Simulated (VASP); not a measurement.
Write the native input for VASP 6.6.1 that does the following.

```yaml
Task: single point
Functional: PBE
Potentials_or_basis: VASP PAW PBE potentials, release 64 (Ti_sv, Cl)
Cutoff: 520 eV
k_mesh: 8 × 8 × 8
Occupations: gaussian, width 0.1 eV
Spin: no spin polarisation
Dipole_correction: no
Further_INCAR_settings: ALGO = Normal; EDIFF = 1e-07; NBANDS = 40
```

The structure of Ti2Cl lies in POSCAR:

```
Ti2Cl
1.0
    0.0000000000      3.8855793757      3.8855793757
    3.8855793757      0.0000000000      3.8855793757
    3.8855793757      3.8855793757      0.0000000000
Ti Cl
4 2
Direct
    0.6250000000      0.6250000000      0.6250000000
    0.1250000000      0.6250000000      0.6250000000
    0.6250000000      0.6250000000      0.1250000000
    0.6250000000      0.1250000000      0.6250000000
    0.0000000000      0.0000000000      0.0000000000
    0.2500000000      0.2500000000      0.2500000000
```

The cell was generated, and may not be a known phase.

These files were run (other wordings do the same):

INCAR

```
SYSTEM = Ti2Cl
PREC     = Accurate       ! precision mode
ENCUT    = 520            ! plane-wave cutoff, eV
EDIFF    = 1E-7           ! SCF threshold, eV
ISMEAR   = 0              ! smearing method
SIGMA    = 0.1            ! smearing width, eV
LREAL    = .FALSE.        ! projectors in reciprocal space
LASPH    = .TRUE.         ! aspherical terms in the spheres
NELM     = 80             ! most SCF steps
ALGO     = Normal         ! electronic algorithm
ISIF     = 2              ! what is computed and relaxed
LWAVE    = .FALSE.        ! write WAVECAR
LCHARG   = .TRUE.         ! write CHGCAR
GGA      = PE             ! functional
LELF     = .TRUE.         ! ELF
LVHAR    = .TRUE.       
NBANDS   = 40             ! bands
```

KPOINTS

```
regular mesh
0
G
  8 8 8
  0 0 0
```

Potentials or basis: VASP PAW PBE potentials, release 64 (Ti_sv, Cl).

Command:

```bash
$ cat potpaw_PBE.64/Ti_sv/POTCAR potpaw_PBE.64/Cl/POTCAR > POTCAR
$ mpirun -np 1 vasp_std > vasp.out
```

It gave:

* Pressure: -0.1 GPa
* Band gap on the k mesh: zero (bands 31 and 32 overlap by 0.42 eV)

Run time: 4.1 min on 1 thread of Intel(R) Xeon(R) 6975P-C (Granite Rapids) (shared host), peak memory 0.31 GiB.
